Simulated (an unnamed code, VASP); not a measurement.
**Two plane-wave programs on Mn**

The input POSCAR:

```
Mn
1.0
    0.0000000000      2.3731139295      2.3731139295
    2.3731139295      0.0000000000      2.3731139295
    2.3731139295      2.3731139295      0.0000000000
Mn
2
Direct
    0.0000000000      0.0000000000      0.0000000000
    0.5000000000      0.5000000000      0.5000000000
```

INCAR.step1

```
SYSTEM = Mn
ALGO     = Normal         ! electronic algorithm
EDIFF    = 1E-5           ! SCF threshold, eV
ENCUT    = 520            ! plane-wave cutoff, eV
GGA      = PE             ! functional
ISIF     = 2              ! what is computed and relaxed
ISMEAR   = -1             ! smearing method
ISPIN    = 2              ! spin polarisation
KPAR     = 4            
LASPH    = .TRUE.         ! aspherical terms in the spheres
LCHARG   = .FALSE.        ! write CHGCAR
LMAXMIX  = 4              ! l up to which the mixer works
LORBIT   = 11             ! projections on sites
LREAL    = .FALSE.        ! projectors in reciprocal space
LWAVE    = .TRUE.         ! write WAVECAR
MAGMOM   = 2.238 -2.238   ! initial moments
NBANDS   = 24             ! bands
NELM     = 150            ! most SCF steps
PREC     = Accurate       ! precision mode
SIGMA    = 0.1            ! smearing width, eV
```

The input INCAR.step2:

```
SYSTEM = Mn
ALGO     = Normal         ! electronic algorithm
EDIFF    = 1E-6           ! SCF threshold, eV
ENCUT    = 520            ! plane-wave cutoff, eV
GGA      = PE             ! functional
HFSCREEN = 0.2079         ! screening, 1/A
ISIF     = 2              ! what is computed and relaxed
ISMEAR   = -1             ! smearing method
ISPIN    = 2              ! spin polarisation
ISTART   = 1            
KPAR     = 4            
LASPH    = .TRUE.         ! aspherical terms in the spheres
LCHARG   = .FALSE.        ! write CHGCAR
LHFCALC  = .TRUE.         ! exact exchange
LMAXMIX  = 4              ! l up to which the mixer works
LORBIT   = 11             ! projections on sites
LREAL    = .FALSE.        ! projectors in reciprocal space
LWAVE    = .FALSE.        ! write WAVECAR
MAGMOM   = 2.238 -2.238   ! initial moments
NBANDS   = 24             ! bands
NELM     = 150            ! most SCF steps
PREC     = Accurate       ! precision mode
PRECFOCK = Normal       
SIGMA    = 0.1            ! smearing width, eV
```

File KPOINTS:

```
k-points
0
G
  6 6 6
  0 0 0
```

Input for the unnamed code:

```yaml
crystal:
  lattice:
    - [0.0, 2.3731139295, 2.3731139295]
    - [2.3731139295, 0.0, 2.3731139295]
    - [2.3731139295, 2.3731139295, 0.0]
  atoms:
    - { symbol: Mn, position: [0.0, 0.0, 0.0], spin: 2.238 }
    - { symbol: Mn, position: [0.5, 0.5, 0.5], spin: -2.238 }
hamiltonian:
  xc: hse06
  pseudopotentials:
    kind: paw
    paw:
      Mn: "pseudopotentials/Mn.paw"
basis:
  ecutwfc: 420
  fft_grid_basis: typed
kpoints:
  mp_grid: { grid: [6, 6, 6], shift: [0, 0, 0] }
magnetization:
  spin_polarized: true
scf:
  occupations: { method: fermi_dirac, width: 0.1 }
```

Alike in both runs: task single point; functional HSE06; k mesh 6 × 6 × 6; occupations fermi-dirac, width 0.1 eV; collinear spin.

|  | VASP | unnamed code |
| --- | --- | --- |
| version | VASP 6.6.1 | unnamed code |
| potentials or method | VASP PAW PBE potentials, release 64 (Mn_pv) | plane waves (420 eV) with PAW, scalar-relativistic |
| plane-wave cutoff (eV) | 520 | 420 |
| valence electrons in the cell | 26 | 30 |

```csv
,VASP,unnamed code,unnamed code less VASP
net moment per atom (μB),0.00,0.00,0.000
size of the moment on the site where the two differ most (μB),3.76,3.57,-0.187
```

Site moments also hang on the region over which each program counts them. With one functional, cell and mesh, what is left measures potentials, basis and numerics. VASP's potentials hold 26 valence electrons a cell and the unnamed code's 30, so a difference there can come from the potentials and not from the codes. The unnamed code's warnings: filled band counts differ across k points, stability check not made.

The k mesh is coarse, so the values compare programs but aren't converged.

How long it took:

- unnamed code: 8.7 s of wall time on 4 threads of an Intel Xeon Platinum 8488C (Sapphire Rapids), started by `dft run input.yaml --threads 4 --pin off --max-ram 8192MiB --backend cpu --events-out ev --progress --plain --runs-dir out`.

Each run was timed once on a host shared with other jobs, which can slow it. A time includes anything else that the run computed. The unnamed code was a development build.
